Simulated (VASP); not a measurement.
# Co: single point with revPBE

Co:

```xyz
3
Lattice="3.8788 0.0000 0.0000 -1.9394 3.3592 0.0000 0.0000 0.0000 2.3784" Properties=species:S:1:pos:R:3 pbc="T T T"
Co    0.0000    0.0000    0.0000
Co    0.0000    2.2394    1.1892
Co    1.9394    1.1197    1.1892
```

This isn't the form of Co at room conditions, which is hcp.

```json
{
 "Program": "VASP 6.6.1",
 "Task": "single point",
 "Functional": "revPBE",
 "Potentials or basis": "VASP PAW PBE potentials, release 64 (Co)",
 "Cutoff": "600 eV",
 "k mesh": "10 × 10 × 15",
 "Occupations": "fermi-dirac, width 0.1 eV",
 "Spin": "no spin polarisation",
 "Dipole correction": "no",
 "Further INCAR settings": "ALGO = Normal; EDIFF = 1e-06; NBANDS = 20"
}
```

| Property | Result |
| --- | --- |
| Pressure | 9.3 GPa |
| Band gap on the k mesh | zero (an odd number of electrons rules out a gap without spin polarisation) |

Stress tensor (GPa, compression positive):
```
9.44 0.00 0.00
0.00 9.44 0.00
0.00 0.00 9.06
```

Levels at points of the mesh, in eV from the Fermi level:
| k point | band 10 | band 11 | band 12 | band 13 | band 14 | band 15 | band 16 | band 17 | band 18 | band 19 |
| --- | --- | --- | --- | --- | --- | --- | --- | --- | --- | --- |
| (0.00, 0.00, 0.00) | -1.57 | -0.99 | -0.99 | -0.96 | -0.96 | 0.46 | 0.46 | 7.13 | 7.13 | 7.15 |
| (0.50, 0.00, 0.00) | -0.87 | -0.84 | -0.17 | 0.06 | 0.08 | 0.11 | 0.22 | 0.32 | 0.48 | 7.84 |

It took 42 s on 1 thread of Intel(R) Xeon(R) Processor (Emerald Rapids), with other jobs on the host, peak memory 0.2 GiB.

Caveat: the cell stands under pressure; the PAW data sets were made with another functional, which shifts forces and pressure a little; the run has no spin polarisation. Spin polarisation is off, so any magnetic state and its effect on volume and gap are missing.
